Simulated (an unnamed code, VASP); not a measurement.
# Two plane-wave programs on Ba

File INCAR:

```
SYSTEM = Ba
ALGO     = Normal         ! electronic algorithm
DIPOL    = 0.5 0.5 0.500
EDIFF    = 1E-6           ! SCF threshold, eV
ENCUT    = 520            ! plane-wave cutoff, eV
GGA      = PE             ! functional
IDIPOL   = 3            
ISIF     = 2              ! what is computed and relaxed
ISMEAR   = -1             ! smearing method
LASPH    = .TRUE.         ! aspherical terms in the spheres
LCHARG   = .FALSE.        ! write CHGCAR
LDIPOL   = .TRUE.       
LREAL    = .FALSE.        ! projectors in reciprocal space
LWAVE    = .FALSE.        ! write WAVECAR
NBANDS   = 28             ! bands
NELM     = 100            ! most SCF steps
PREC     = Accurate       ! precision mode
SIGMA    = 0.05           ! smearing width, eV
```

KPOINTS

```
k-points
0
G
  9 9 1
  0 0 0
```

POSCAR

```
Ba
1.0
    4.3517731883      0.0000000000      0.0000000000
   -1.4505910628      4.1028911088      0.0000000000
    0.0000000000      0.0000000000     21.5050000000
Ba
4
Direct
    0.2500000000      0.2500000000      0.2557554166
    0.7500000000      0.7500000000      0.4169394852
    0.2500000000      0.2500000000      0.5830608006
    0.7500000000      0.7500000000      0.7442445834
```

Input for the unnamed code:

```yaml
crystal:
  lattice:
    - [4.3517731883, 0.0, 0.0]
    - [-1.4505910628, 4.1028911088, 0.0]
    - [0.0, 0.0, 21.505]
  atoms:
    - { symbol: Ba, position: [0.25, 0.25, 0.2557554166] }
    - { symbol: Ba, position: [0.75, 0.75, 0.4169394852] }
    - { symbol: Ba, position: [0.25, 0.25, 0.5830608006] }
    - { symbol: Ba, position: [0.75, 0.75, 0.7442445834] }
kpoints:
  mp_grid: { grid: [9, 9, 1] }
scf:
  occupations: { method: fermi_dirac, width: 0.05 }
hamiltonian:
  xc: pbe
  pseudopotentials: { kind: paw }
output:
  forces: true
  stress: true
  eigenvalues: true
efield:
  axis: 3
  amplitude: 0
  dipole_correction: true
```

Alike in both runs: task single point; functional PBE; k mesh 9 × 9 × 1; occupations fermi-dirac, width 0.05 eV; no spin polarisation.

|  | VASP | unnamed code |
| --- | --- | --- |
| version | VASP 6.6.1 | unnamed code |
| potentials or method | VASP PAW PBE potentials, release 64 (Ba_sv) | PAW with the unnamed code's default frozen-core files, scalar-relativistic |
| plane-wave cutoff (eV) | 520 | 420 |
| valence electrons in the cell | 40 | 40 |

|  | VASP | unnamed code | unnamed code less VASP |
| --- | --- | --- | --- |
| rms of the force components (eV/Å) | 0.004 | 0.001 | -0.0028 |

Atom by atom the forces differ by 0.003 eV/Å (rms over components). The unnamed code's warnings: vacuum density over bound.

Neither program's run includes spin-orbit coupling.

Cost of the runs:

|  | unnamed code | VASP |
| --- | --- | --- |
| wall time | 12 s | not given |
| run on | 2 threads | 1 core |
| processor | Arm Neoverse V1 | AMD EPYC 9R45 (Zen 5) |
| launch command | `dft run input.yaml --threads 2 --pin off --max-ram 4096MiB --backend cpu --events-out ev --progress --plain --runs-dir out` | `mpirun -np 1 vasp_std > vasp.out` |

Each run was timed once on a shared host, so it is rough. A run may also have computed things that aren't shown. The unnamed code was a development build. These times show the scale of the cost.
